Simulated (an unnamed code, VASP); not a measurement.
One calculation of In2BiSb, two programs

INCAR

```
SYSTEM = In2BiSb
ALGO = Normal
EDIFF = 1E-6
ENCUT = 520
GGA = PE
ISIF = 2
ISMEAR = -1
LASPH = .TRUE.
LCHARG = .FALSE.
LREAL = .FALSE.
LWAVE = .FALSE.
NBANDS = 31
NELM = 100
PREC = Accurate
SIGMA = 0.02
```

The input KPOINTS:

```
k-points
0
G
  6 6 6
  0 0 0
```

Contents of POSCAR:

```
In2BiSb
1.0
    2.3565563865      1.3631482090      7.6820533181
   -2.3520708166      1.3553789742      7.6820533181
   -0.0044855699     -2.7185271832      7.6820533181
Sb Bi In
1 1 2
Direct
   -0.0000576025     -0.0005901762     -0.0003249139
    0.5006717254      0.4998541694      0.5002691374
    0.6265686902      0.6272657268      0.6269115698
    0.1228171867      0.1234702799      0.1231442067
```

Input for the unnamed code:

```yaml
crystal:
  lattice:
    - [2.3565563865, 1.363148209, 7.6820533181]
    - [-2.3520708166, 1.3553789742, 7.6820533181]
    - [-0.0044855699, -2.7185271832, 7.6820533181]
  atoms:
    - { symbol: Sb, position: [-5.76025e-05, -0.0005901762, -0.0003249139] }
    - { symbol: Bi, position: [0.5006717254, 0.4998541694, 0.5002691374] }
    - { symbol: In, position: [0.6265686902, 0.6272657268, 0.6269115698] }
    - { symbol: In, position: [0.1228171867, 0.1234702799, 0.1231442067] }
kpoints:
  mp_grid: { grid: [6, 6, 6] }
  band_path:
    path:
      - [0.0, 0.0, 0.0]
      - [-0.5, -0.5, -0.5]
      - [-0.5, -0.1875385422, -0.8124614578]
      - [-0.1875385422, 0.1875385422, -0.5]
      - [0.0, 0.0, -0.5]
      - [0.0, 0.3437692711, -0.3437692711]
      - [-0.3437692711, 0.0, -0.6562307289]
      - [-0.5, 0.0, -0.5]
      - [-0.013021, -0.027995, -0.030599]
      - [-0.070313, -0.069987, -0.069661]
    npoints: 1
hamiltonian:
  xc: pbe
scf:
  occupations: { method: fermi_dirac, width: 0.02 }
  n_extra_bands: 5
output:
  forces: true
  stress: true
  eigenvalues: true
```

Change from the starting cell: shear_xy strain +0.3%.

Alike in both runs: task single point; functional PBE; k mesh 6 × 6 × 6; occupations fermi-dirac, width 0.02 eV; no spin polarisation.

|  | VASP | unnamed code |
| --- | --- | --- |
| version | VASP 6.6.1 | unnamed code |
| potentials or method | VASP PAW PBE potentials, release 64 (Sb, Bi_d, In_d) | plane waves, PAW |
| plane-wave cutoff (eV) | 520 | 420 |
| valence electrons in the cell | 46 | 56 |

|  | VASP | unnamed code | unnamed code less VASP |
| --- | --- | --- | --- |
| pressure (GPa) | 1.4 | 1.4 | +0.03 |
| traceless stress, the component that is largest in VASP (GPa) | -0.06 | -0.06 | 0.000 |
| rms of the force components (eV/Å) | 0.009 | 0.009 | -0.0003 |

Atom by atom the forces differ by 0.000 eV/Å (rms over components). VASP's potentials hold 46 valence electrons a cell and the unnamed code's 56, so a difference there can come from the potentials and not from the codes.

Neither program's run includes spin-orbit coupling.

Run times:

|  | unnamed code | VASP |
| --- | --- | --- |
| wall time | 7.3 s | not given |
| run on | 4 threads | 1 core |
| processor | AMD EPYC 9R45 (Zen 5) | AMD EPYC 7R43 (Zen 3) |
| launch command | `dft run input.yaml --threads 4 --pin off --max-ram 3686MiB --backend cpu --events-out ev --progress --plain --runs-dir out` | `mpirun -np 1 vasp_std > vasp.out` |

Each run was timed once on a shared host, so it is rough. A time includes anything else that the run computed. The unnamed code was a development build.
